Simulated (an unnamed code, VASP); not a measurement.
**Two plane-wave programs on Fe3Co**

```
Fe Co
1.0
     4.02358    0.00000    0.00000
     0.00000    4.02358    0.00000
     0.00000    0.00000    2.82771
Fe Co
3 1
Direct
  0.50000 0.50000 0.00000
  0.50000 0.00000 0.50000
  0.00000 0.50000 0.50000
  0.00000 0.00000 0.00000
```

Alike in both runs: task single point; functional r2SCAN; k mesh 5 × 5 × 7; occupations gaussian, width 0.4 eV; collinear spin.

```csv
,VASP,unnamed code
version,VASP 6.6.1,unnamed code
potentials or method,"VASP PAW PBE potentials, release 64 (Fe, Co)","scalar-relativistic, plane waves, PAW"
plane-wave cutoff (eV),520,500
valence electrons in the cell,33,65
```

```csv
,VASP,unnamed code,unnamed code less VASP
gap on the k mesh at the Fermi level (eV),none,none,-
pressure (GPa),0.5,0.7,+0.25
"traceless stress, the component that is largest in VASP (GPa)",-0.21,-0.27,-0.059
net moment per atom (μB),2.45,2.45,+0.001
size of the moment on the site where the two differ most (μB),1.82,1.92,+0.105
```

VASP's potentials were made for PBE, not for r2SCAN. Site moments also hang on the region over which each program counts them. A gap of «none» marks a metal or a gap that the smearing closes. The functional is the same, so the differences come from potentials, cutoffs and numerics. VASP's potentials hold 33 valence electrons a cell and the unnamed code's 65, so a difference there can come from the potentials and not from the codes. The unnamed code's warnings: stability check not made.

Time and hardware:

|  | VASP | unnamed code |
| --- | --- | --- |
| wall time | not given | 15 s |
| run on | 1 core | 1 thread |
| processor | Intel Xeon 8259CL | Intel Xeon 6975P-C (Granite Rapids) |
| launch command | `mpirun -np 1 vasp_std > vasp.out` | `dft run input.yaml --threads 1 --pin off --max-ram 2560MiB --backend cpu --events-out ev --progress --plain --runs-dir out` |

Each run was timed once on a host shared with other jobs, which can slow it. A run may also have computed things that aren't shown. The unnamed code was a development build.
